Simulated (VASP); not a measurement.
A run of VASP 6.6.1 is set up as follows.

The input INCAR:

```
SYSTEM = SiS2
  PREC = Accurate
  ENCUT = 500
  EDIFF = 1E-6
  ISMEAR = -1
  SIGMA = 0.02
  LREAL = .False.
  LASPH = .True.
  NELM = 120
  ALGO = Normal
  ISIF = 2
  LWAVE = .False.
  LCHARG = .True.
  GGA = PE
  LELF = .True.
  LVHAR = .True.
  NBANDS = 15
  GGA_COMPAT = .False.
```

KPOINTS

```
Automatic mesh
0
Gamma
  6 6 6
  0 0 0
```

File POSCAR:

```
SiS2
1.0
    0.0000000000      2.9469662673      2.9469662673
    2.9469662673      0.0000000000      2.9469662673
    2.9469662673      2.9469662673      0.0000000000
Si S
1 2
Direct
    0.0000000000      0.0000000000      0.0000000000
    0.2500000000      0.2500000000      0.2500000000
    0.7500000000      0.7500000000      0.7500000000
```

Potentials or basis: VASP PAW PBE potentials, release 64 (Si, S).

Run with:

```console
$ cat potpaw_PBE.64/Si/POTCAR potpaw_PBE.64/S/POTCAR > POTCAR
$ mpirun -np 1 vasp_std > vasp.out
```

**Question.** Estimate the band gap on the k mesh.

**Answer.** Zero (bands 8 and 9 overlap by 2.55 eV).

**Question.** Estimate the pressure.

**Answer.** 0.5 GPa.

Run time: the PBE single point behind this (3 atoms in its input) needed 23 s (wall time) on one MPI rank of Intel Xeon 8259CL. The host was shared with other jobs, which can slow a run.
